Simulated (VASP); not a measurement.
A run of VASP 6.6.1:

The input INCAR:

```
  PREC = Accurate
  ENCUT = 1340
  EDIFF = 1E-7
  ISMEAR = 0
  SIGMA = 0.1
  LREAL = False
  LASPH = True
  NELM = 200
  ALGO = Normal
  ISIF = 3
  LWAVE = False
  LCHARG = False
  GGA = PE
  IBRION = 2
  NSW = 90
  EDIFFG = -0.04
  GGA_COMPAT = False
  NELMIN = 4
  LMAXMIX = 6
```

File KPOINTS:

```
Automatic mesh
0
Gamma
  6 6 4
```

File POSCAR:

```
LaYO
1.0
    4.1076911100      0.0000000000      0.0000000000
   -2.0538455500      3.5573648500      0.0000000000
    0.0000000000      0.0000000000      3.9729970200
La Y O
1 1 1
Direct
    0.0000000000      0.0000000000      0.5000000000
    0.6666666700      0.3333333300      0.0000000000
    0.3333333300      0.6666666700      0.0000000000
```

Potentials or basis: VASP PAW PBE potentials, release 64 (La, Y_sv, O_h).

Command:

```sh
$ cat potpaw_PBE.64/La/POTCAR potpaw_PBE.64/Y_sv/POTCAR potpaw_PBE.64/O_h/POTCAR > POTCAR
$ mpirun -np 1 vasp_std > vasp.out
```

Hardware: 1 thread of AMD EPYC 7R43 64-Core Processor (Zen 3) (shared host).

How long does it take, and how much memory?

Run time: 16 min on 1 thread of AMD EPYC 7R43 64-Core Processor (Zen 3) (shared host), peak memory 0.46 GiB. Counts: scf iterations 134, k points 21, ion steps 10.
